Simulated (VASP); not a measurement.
Set up this calculation in VASP 6.6.1, as the native input.

* Task: single point
* Functional: PBE
* Potentials or basis: VASP PAW PBE potentials, release 64 (Ag)
* Cutoff: 500 eV
* k mesh: 18 × 18 × 18
* Occupations: gaussian, width 0.05 eV
* Spin: no spin polarisation
* Dipole correction: no
* Further INCAR settings: ALGO = Normal; EDIFF = 1e-06; NBANDS = 12

The structure of Ag lies in POSCAR:

```
Ag
1.0
    0.0000000000      2.0450000000      2.0450000000
    2.0450000000      0.0000000000      2.0450000000
    2.0450000000      2.0450000000      0.0000000000
Ag
1
Direct
    0.0000000000      0.0000000000      0.0000000000
```

These files were run (other wordings do the same):

INCAR

```
SYSTEM = Ag
ALGO = Normal
EDIFF = 1E-6
ENCUT = 500
GGA = PE
GGA_COMPAT = .False.
ISIF = 2
ISMEAR = 0
LASPH = .True.
LCHARG = .True.
LELF = .True.
LREAL = .False.
LVHAR = .True.
LWAVE = .False.
NBANDS = 12
NELM = 120
PREC = Accurate
SIGMA = 0.05
```

KPOINTS

```
k-points
0
Gamma
  18 18 18
  0 0 0
```

Potentials or basis: VASP PAW PBE potentials, release 64 (Ag).

Run with:

```sh
$ cat potpaw_PBE.64/Ag/POTCAR > POTCAR
$ mpirun -np 1 vasp_std > vasp.out
```

Results of the run:

| Quantity | Value |
| --- | --- |
| Pressure | 4.2 GPa |
| Band gap on the k mesh | zero (an odd number of electrons rules out a gap without spin polarisation) |

Caveat: the cell stands under pressure.

Run time: 44 s on 1 thread of Intel Xeon 8259CL (shared host), peak memory 0.17 GiB.
